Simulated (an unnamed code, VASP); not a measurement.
**Ta5W: VASP beside the unnamed code**

The input INCAR:

```
PREC = Accurate
ENCUT = 520
EDIFF = 1E-6
ISMEAR = -1
SIGMA = 0.05
LREAL = False
LASPH = True
NELM = 60
ALGO = Normal
ISIF = 2
LWAVE = False
LCHARG = False
LDIPOL = True
IDIPOL = 3
DIPOL = 0.5 0.5 0.500
GGA = PS
NBANDS = 44
```

File KPOINTS:

```
regular mesh
0
Gamma
  9 9 1
```

POSCAR

```
Ta5W
1.0
    4.6415170996      0.0000000000      0.0000000000
   -2.3207585498      4.0196717203      0.0000000000
    0.0000000000      0.0000000000     20.7372000000
W Ta
1 5
Direct
    0.1666666667      0.3333333333      0.4003032895
    0.5000000000      1.0000000000      0.4355765075
    0.8333333333      0.6666666667      0.4714784872
    0.1666666667      0.3333333333      0.5285214933
    0.5000000000      1.0000000000      0.5644235197
    0.8333333333      0.6666666667      0.5996967025
```

Input for the unnamed code:

```yaml
crystal:
  lattice:
    - [4.6415170996, 0.0, 0.0]
    - [-2.3207585498, 4.0196717203, 0.0]
    - [0.0, 0.0, 20.7372]
  atoms:
    - { symbol: W, position: [0.1666666667, 0.3333333333, 0.4003032895] }
    - { symbol: Ta, position: [0.5, 1.0, 0.4355765075] }
    - { symbol: Ta, position: [0.8333333333, 0.6666666667, 0.4714784872] }
    - { symbol: Ta, position: [0.1666666667, 0.3333333333, 0.5285214933] }
    - { symbol: Ta, position: [0.5, 1.0, 0.5644235197] }
    - { symbol: Ta, position: [0.8333333333, 0.6666666667, 0.5996967025] }
kpoints:
  mp_grid: { grid: [9, 9, 1] }
scf:
  occupations: { method: fermi_dirac, width: 0.05 }
hamiltonian:
  xc: pbesol
  pseudopotentials: { kind: all_electron, lapw: { basis_error: 0.001 } }
output:
  forces: true
  stress: true
  eigenvalues: true
efield:
  axis: 3
  amplitude: 0
  dipole_correction: true
```

Alike in both runs: task single point; functional PBEsol; k mesh 9 × 9 × 1; occupations fermi-dirac, width 0.05 eV; no spin polarisation.

|  | VASP | unnamed code |
| --- | --- | --- |
| version | VASP 6.6.1 | unnamed code |
| potentials or method | VASP PAW PBE potentials, release 64 (W_sv, Ta_pv), cutoff 520 eV | all-electron LAPW, scalar-relativistic |

|  | VASP | unnamed code | unnamed code less VASP |
| --- | --- | --- | --- |
| rms of the force components (eV/Å) | 0.473 | 0.475 | +0.0021 |

VASP's potentials were made for PBE, not for PBEsol. Atom by atom the forces differ by 0.006 eV/Å (rms over components). The unnamed code ran all-electron here, and VASP with PAW potentials.

Neither program's run includes spin-orbit coupling.

Cost of the runs:

- unnamed code: 246 s of wall time on 2 threads of an Intel Xeon Platinum 8488C (Sapphire Rapids), started by `dft run input.yaml --threads 2 --pin off --max-ram 4096MiB --backend cpu --events-out ev --progress --plain --runs-dir out`.

Each run was timed once on a host shared with other jobs, which can slow it. A time includes anything else that the run computed. The unnamed code was a development build.
